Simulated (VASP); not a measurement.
# HfB in VASP: further runs, part 2 of 2

VASP 6.6.1. Earlier steps stand in the parts before.

## 3. Single point, PBEsol (biaxial strain in the a-b plane: -1.5 %, then relaxed in part)

Contents of INCAR:

```
ALGO = Normal ; EDIFF = 1E-6
ENCUT = 520 ; GGA = PS
ISIF = 2 ; ISMEAR = 0
LASPH = True ; LCHARG = True
LELF = True ; LREAL = False
LVHAR = True ; LWAVE = False
NBANDS = 21 ; NELM = 60
PREC = Accurate ; SIGMA = 0.1
```

Contents of KPOINTS:

```
k-points
0
Gamma
  16 16 12
```

Contents of POSCAR:

```
HfB
1.0
    2.3580384895      2.3580384895      0.0000000000
   -2.3580384895      2.3580384895      0.0000000000
    0.0000000000      0.0000000000      4.8065371214
Hf B
2 2
Direct
    0.5000000000      0.5000000000      0.0000000000
    0.0000000000      0.0000000000      0.5000000000
    0.0000000000      0.0000000000      0.0000000000
    0.5000000000      0.5000000000      0.5000000000
```

Potentials or basis: VASP PAW PBE potentials, release 64 (Hf_pv, B).

Command:

```console
$ cat potpaw_PBE.64/Hf_pv/POTCAR potpaw_PBE.64/B/POTCAR > POTCAR
$ mpirun -np 1 vasp_std > vasp.out
```

OUTCAR:

```text
EDIFF = 1E-6
   ENCUT = 520
   GGA = PS
   ISIF = 2
   ISMEAR = 0
   LASPH = True
   LREAL = False
   NELM = 60
   PREC = Accurate

 ion  position               nearest neighbor table
   1  0.500  0.500  0.000-   3 2.36   3 2.36   3 2.36   3 2.36   4 2.40   4 2.40   2 3.37   2 3.37
                             2 3.37   2 3.37   2 3.37   2 3.37   2 3.37   2 3.37
   2  0.000  0.000  0.500-   4 2.36   4 2.36   4 2.36   4 2.36   3 2.40   3 2.40   1 3.37   1 3.37
                             1 3.37   1 3.37   1 3.37   1 3.37   1 3.37   1 3.37
   3  0.000  0.000  0.000-   1 2.36   1 2.36   1 2.36   1 2.36   2 2.40   2 2.40
   4  0.500  0.500  0.500-   2 2.36   2 2.36   2 2.36   2 2.36   1 2.40   1 2.40

  LATTYP: Found a simple tetragonal cell.
 ALAT       =     3.3347700124
 C/A-ratio  =     1.4413399135

  Lattice vectors:

 A1 = (   2.3580384895,   2.3580384895,   0.0000000000)
 A2 = (  -2.3580384895,   2.3580384895,   0.0000000000)
 A3 = (   0.0000000000,   0.0000000000,   4.8065371214)

Analysis of symmetry for initial positions (statically):
=====================================================================
[... 196 lines left out ...]

 val. band max:        4.4787320327   @ k =   0.5000   0.2500   0.2500
 cond. band min:       4.4945464115   @ k =   0.1250   0.1250   0.3333
 fundamental gap:      0.0158143788
 Fermi energy:         4.4940159817

 k-point     1 :       0.0000    0.0000    0.0000
  band No.  band energies     occupation
      1     -24.6839      2.00000
      2     -24.3665      2.00000
      3     -24.3665      2.00000
      4     -24.1901      2.00000
      5     -24.1822      2.00000
      6     -24.1822      2.00000
[... 565 lines left out ...]
     20      11.6465      0.00000
     21      11.8514      0.00000

 [... further k-points ...]

------------------------ aborting loop because EDIFF is reached ----------------------------------------

  FORCE on cell =-STRESS in cart. coord.  units (eV):
  Direction    XX          YY          ZZ          XY          YZ          ZX
  --------------------------------------------------------------------------------------
  -------------------------------------------------------------------------------------
  Total        2.7171058      2.7171058      0.1468873      0.0000000      0.0000000      0.0000000
  in kB       81.4428684     81.4428684      4.4028193      0.0000000      0.0000000      0.0000000
  external PRESSURE =      55.7628520 kB  Pullay stress =       0.0000000 kB

 VOLUME and BASIS-vectors are now :
 -----------------------------------------------------------------------------
  energy-cutoff  :      520.00
  volume of cell :       53.45
      direct lattice vectors                 reciprocal lattice vectors
     2.358038490  2.358038490  0.000000000     0.212040644  0.212040644  0.000000000
    -2.358038490  2.358038490  0.000000000    -0.212040644  0.212040644  0.000000000
     0.000000000  0.000000000  4.806537121     0.000000000  0.000000000  0.208049990

 POSITION                                       TOTAL-FORCE (eV/Angst)
 -----------------------------------------------------------------------------------
      0.00000      2.35804      0.00000        -0.000000      0.000000     -0.000000
      0.00000      0.00000      2.40327         0.000000     -0.000000     -0.000000
      0.00000      0.00000      0.00000         0.000000     -0.000000     -0.000000
      0.00000      2.35804      2.40327         0.000000     -0.000000      0.000000
 -----------------------------------------------------------------------------------
    total drift:                               -0.000000      0.000000     -0.000000

  FREE ENERGIE OF THE ION-ELECTRON SYSTEM (eV)
  ---------------------------------------------------
  free  energy   TOTEN  =       -36.7807618849 eV

  energy  without entropy=      -36.7717907069  energy(sigma->0) =      -36.77627630
```

OSZICAR:

```text
N       E                     dE             d eps       ncg     rms          rms(c)
DAV:   1     0.708534993613E+02    0.70853E+02   -0.14337E+04 13254   0.120E+03
DAV:   2    -0.363542567736E+02   -0.10721E+03   -0.10329E+03 16678   0.275E+02
DAV:   3    -0.398895266055E+02   -0.35353E+01   -0.34840E+01 17079   0.347E+01
DAV:   4    -0.399170697453E+02   -0.27543E-01   -0.27514E-01 16379   0.353E+00
DAV:   5    -0.399172997654E+02   -0.23002E-03   -0.22999E-03 16630   0.299E-01    0.837E+01
DAV:   6    -0.369259401769E+02    0.29914E+01   -0.94930E+00 14288   0.126E+01    0.525E+01
DAV:   7    -0.368662195948E+02    0.59721E-01   -0.21773E+00 16042   0.715E+00    0.858E+00
DAV:   8    -0.367806493398E+02    0.85570E-01   -0.43733E-01 14657   0.293E+00    0.122E+00
DAV:   9    -0.367807976125E+02   -0.14827E-03   -0.12189E-02 16362   0.698E-01    0.234E-01
DAV:  10    -0.367807639796E+02    0.33633E-04   -0.25783E-04 16202   0.808E-02    0.906E-02
DAV:  11    -0.367807631536E+02    0.82602E-06   -0.14489E-05 16959   0.176E-02    0.375E-02
DAV:  12    -0.367807619824E+02    0.11712E-05   -0.14289E-06 11017   0.794E-03    0.563E-03
DAV:  13    -0.367807618849E+02    0.97526E-07   -0.48223E-07  9710   0.455E-03
   1 F= -.36780762E+02 E0= -.36776276E+02  d E =-.897118E-02
```

stdout:

```text
POSCAR found type information on POSCAR HfB
 POSCAR found :  2 types and       4 ions
 scaLAPACK will be used
 -----------------------------------------------------------------------------
|                                                                             |
|                                                                             |
|     You enforced a specific xc type in the INCAR file but a different       |
|     I HOPE YOU KNOW WHAT YOU ARE DOING!                                     |
|                                                                             |
 -----------------------------------------------------------------------------

 LDA part: xc-table for (Slater+PW92), standard interpolation
 POSCAR, INCAR and KPOINTS ok, starting setup
 FFT: planning ... GRIDC
 FFT: planning ... GRID_SOFT
 FFT: planning ... GRID
 WAVECAR not read
 entering main loop
```

Run time: 6.8 min. Hardware: 1 thread of Intel Xeon 8259CL, shared host; peak memory 0.42 GiB.

What came out:

```
Free energy            : -36.7808 eV
Pressure               : 5.6 GPa
Band gap on the k mesh : zero (bands 13 and 14 overlap by 3.34 eV)
```

Stress tensor (GPa, compression positive):
```
8.14 0.00 0.00
0.00 8.14 0.00
0.00 0.00 0.44
```

Caveat: the cell differs from its parent crystal (biaxial strain in the a-b plane: -1.5 %, then relaxed in part); the cell stands under pressure; the PAW data sets were made with another functional, which shifts forces and pressure a little; spin-orbit coupling is left out, which moves the levels of the heavy elements.

## 4. Single point, PBEsol (shear of c along a, cell held: +3.0 %)

Contents of INCAR:

```
SYSTEM = HfB
ALGO = Normal
EDIFF = 1E-6
ENCUT = 520
GGA = PS
ISIF = 2
ISMEAR = 0
LASPH = .True.
LCHARG = .False.
LREAL = .False.
LWAVE = .False.
NBANDS = 21
NELM = 100
PREC = Accurate
SIGMA = 0.1
```

Contents of KPOINTS:

```
k-points
0
Gamma
  16 16 12
  0 0 0
```

Contents of POSCAR:

```
HfB
1.0
    2.3939476943      2.3939476943      0.0000000000
   -2.3939476943      2.3939476943      0.0000000000
    0.1015665989      0.1015665989      4.7878953885
Hf B
2 2
Direct
    0.5000000000      0.5000000000      0.0000000000
    0.0000000000      0.0000000000      0.5000000000
    0.0000000000      0.0000000000      0.0000000000
    0.5000000000      0.5000000000      0.5000000000
```

Command:

```console
$ cat potpaw_PBE.64/Hf_pv/POTCAR potpaw_PBE.64/B/POTCAR > POTCAR
$ mpirun -np 1 vasp_std > vasp.out
```

Wall time 6.4 min (1 thread of Intel Xeon 6975P-C (Granite Rapids), shared host); peak memory 0.88 GiB.

It converged, with:

```
Free energy            : -36.8138 eV
Pressure               : 0.3 GPa
Band gap on the k mesh : zero (bands 13 and 14 overlap by 3.31 eV)
```

Stress tensor (GPa, compression positive):
```
 0.34 -0.07 -1.26
-0.07  0.34 -1.26
-1.26 -1.26  0.29
```

Levels at points of the mesh, in eV from the Fermi level:
| k point | band 11 | band 12 | band 13 | band 14 | band 15 | band 16 | band 17 | band 18 |
| --- | --- | --- | --- | --- | --- | --- | --- | --- |
| (0.00, 0.00, 0.00) | 1.82 | 2.02 | 2.04 | 2.05 | 2.23 | 3.56 | 3.68 | 3.79 |
| (0.50, 0.00, 0.00) | -1.11 | -1.11 | -0.77 | -0.77 | 4.20 | 4.20 | 6.05 | 6.05 |
| (0.00, 0.50, 0.00) | -1.12 | -1.12 | -0.76 | -0.76 | 4.20 | 4.20 | 6.05 | 6.05 |
| (0.50, 0.50, 0.00) | -0.90 | -0.90 | 1.90 | 1.90 | 2.17 | 2.17 | 5.53 | 5.53 |
| (0.00, 0.00, 0.50) | 0.27 | 0.27 | 1.38 | 1.38 | 1.40 | 1.40 | 4.57 | 4.57 |
| (0.50, 0.00, 0.50) | -1.41 | -1.25 | -1.16 | -0.99 | 5.59 | 5.76 | 5.77 | 5.98 |
| (0.00, 0.50, 0.50) | -1.34 | -1.34 | -1.06 | -1.06 | 5.57 | 5.57 | 5.92 | 5.92 |
| (0.50, 0.50, 0.50) | -1.37 | -1.37 | -1.27 | -1.27 | 4.97 | 4.97 | 4.98 | 4.98 |

Caveat: the cell differs from its parent crystal (shear of c along a, cell held: +3.0 %); the PAW data sets were made with another functional, which shifts forces and pressure a little; spin-orbit coupling is left out, which moves the levels of the heavy elements.

## 5. Single point, PBEsol (biaxial strain in the a-b plane: -1.5 %)

Contents of INCAR:

```
SYSTEM = HfB
PREC = Accurate
ENCUT = 520
EDIFF = 1E-6
ISMEAR = 0
SIGMA = 0.1
LREAL = .FALSE.
LASPH = .TRUE.
NELM = 60
ALGO = Normal
ISIF = 2
LWAVE = .FALSE.
LCHARG = .TRUE.
GGA = PS
LELF = .TRUE.
LVHAR = .TRUE.
NBANDS = 21
```

Contents of KPOINTS:

```
Automatic mesh
0
G
  16 16 12
  0 0 0
```

Contents of POSCAR:

```
HfB
1.0
    2.3580384895      2.3580384895      0.0000000000
   -2.3580384895      2.3580384895      0.0000000000
    0.0000000000      0.0000000000      4.8309864689
Hf B
2 2
Direct
    0.5000000000      0.5000000000      0.0000000000
    0.0000000000      0.0000000000      0.5000000000
    0.0000000000      0.0000000000      0.0000000000
    0.5000000000      0.5000000000      0.5000000000
```

Command:

```console
$ cat potpaw_PBE.64/Hf_pv/POTCAR potpaw_PBE.64/B/POTCAR > POTCAR
$ mpirun -np 1 vasp_std > vasp.out
```

Wall time 6.4 min (1 thread of Intel Xeon 8259CL, shared host); peak memory 0.42 GiB.

The run converged. Its results:

* Free energy: -36.7797 eV
* Pressure: 4.6 GPa
* Band gap on the k mesh: zero (bands 13 and 14 overlap by 3.34 eV)

Stress tensor (GPa, compression positive):
```
 7.80  0.00  0.00
 0.00  7.80  0.00
 0.00  0.00 -1.73
```

Levels at points of the mesh, in eV from the Fermi level:
```tsv
k point	band 10	band 11	band 12	band 13	band 14	band 15	band 16	band 17	band 18	band 19
(0.00, 0.00, 0.00)	-0.91	1.89	2.15	2.15	2.24	2.24	3.66	3.71	3.80	3.80
(0.50, 0.00, 0.00)	-2.90	-1.25	-1.25	-0.80	-0.80	4.39	4.39	6.32	6.32	6.79
(0.50, 0.50, 0.00)	-1.04	-0.94	-0.94	2.02	2.02	2.10	2.10	5.67	5.67	7.00
(0.00, 0.00, 0.50)	-1.66	0.22	0.22	1.60	1.60	1.60	1.60	4.76	4.76	6.56
(0.50, 0.00, 0.50)	-4.28	-1.27	-1.27	-1.19	-1.19	5.85	5.85	6.03	6.03	6.86
(0.50, 0.50, 0.50)	-1.26	-1.26	-1.26	-1.18	-1.18	4.85	4.85	4.85	4.85	7.29
```

Caveat: the cell differs from its parent crystal (biaxial strain in the a-b plane: -1.5 %); the cell stands under pressure; the PAW data sets were made with another functional, which shifts forces and pressure a little; spin-orbit coupling is left out, which moves the levels of the heavy elements.

## 6. Single point, PBEsol

This run uses another cell than the first one, of 13.72 Å³/atom.

Contents of INCAR:

```
SYSTEM = HfB
PREC = Accurate ; ENCUT = 520
EDIFF = 1E-6 ; ISMEAR = 0
SIGMA = 0.1 ; LREAL = .FALSE.
LASPH = .TRUE. ; NELM = 80
ALGO = Normal ; ISIF = 2
LWAVE = .FALSE. ; LCHARG = .FALSE.
GGA = PS ; NBANDS = 21
```

Contents of KPOINTS:

```
regular mesh
0
G
  16 16 12
  0 0 0
```

Contents of POSCAR:

```
HfB
1.0
    2.3939477051      2.3939477051      0.0000000000
   -2.3939477051      2.3939477051      0.0000000000
    0.0000000000      0.0000000000      4.7878954102
Hf B
2 2
Direct
    0.5000000000      0.5000000000      0.0000000000
    0.0000000000      0.0000000000      0.5000000000
    0.0000000000      0.0000000000      0.0000000000
    0.5000000000      0.5000000000      0.5000000000
```

Potentials or basis: VASP PAW PBE potentials, release 64 (Hf_pv, B).

Command:

```console
$ cat potpaw_PBE.64/Hf_pv/POTCAR potpaw_PBE.64/B/POTCAR > POTCAR
$ mpirun -np 1 vasp_std > vasp.out
```

Wall time 5.1 min (1 thread of Intel Xeon 8259CL, shared host); peak memory 0.43 GiB.

Results (log left out):

```
Free energy            : -36.8229 eV
Pressure               : 0.3 GPa
Band gap on the k mesh : zero (bands 13 and 14 overlap by 3.31 eV)
```

Levels at points of the mesh, in eV from the Fermi level:
```csv
k point,band 11,band 12,band 13,band 14,band 15,band 16
"(0.00, 0.00, 0.00)",2.03,2.03,2.03,2.04,2.04,3.68
"(0.50, 0.00, 0.00)",-1.11,-1.11,-0.76,-0.76,4.21,4.21
"(0.50, 0.50, 0.00)",-0.89,-0.89,2.04,2.04,2.04,2.04
"(0.00, 0.00, 0.50)",0.28,0.28,1.39,1.39,1.39,1.39
"(0.50, 0.00, 0.50)",-1.20,-1.20,-1.20,-1.20,5.79,5.79
"(0.50, 0.50, 0.50)",-1.37,-1.37,-1.27,-1.27,4.98,4.98
```

Caveat: the PAW data sets were made with another functional, which shifts forces and pressure a little; spin-orbit coupling is left out, which moves the levels of the heavy elements.

## 7. Overview

```tsv
cell	gap on the mesh (eV)	pressure (GPa)
a = 3.284, b = 3.284, c = 4.874 Å, 4 atoms	none	9.8
a = 3.335, b = 3.335, c = 4.807 Å, 4 atoms	none	5.6
a = 3.386, b = 3.386, c = 4.790 Å, angles 90.0, 88.3, 90.0°, 4 atoms	none	0.3
a = 3.335, b = 3.335, c = 4.831 Å, 4 atoms	none	4.6
a = 3.386, b = 3.386, c = 4.788 Å, 4 atoms	none	0.3
```

Alike in all rows: task single point; level PBEsol; potentials or basis VASP PAW PBE potentials, release 64 (Hf_pv, B); no spin polarisation; k mesh 16 × 16 × 12; cutoff (eV) 520; smearing gaussian 0.1 eV.

Caveats: the PAW data sets were made with another functional, which shifts forces and pressure a little; spin-orbit coupling is left out, which moves the levels of the heavy elements; the cell stands under pressure (at least some runs).

Absolute energies hang on the potentials; compare differences alone.
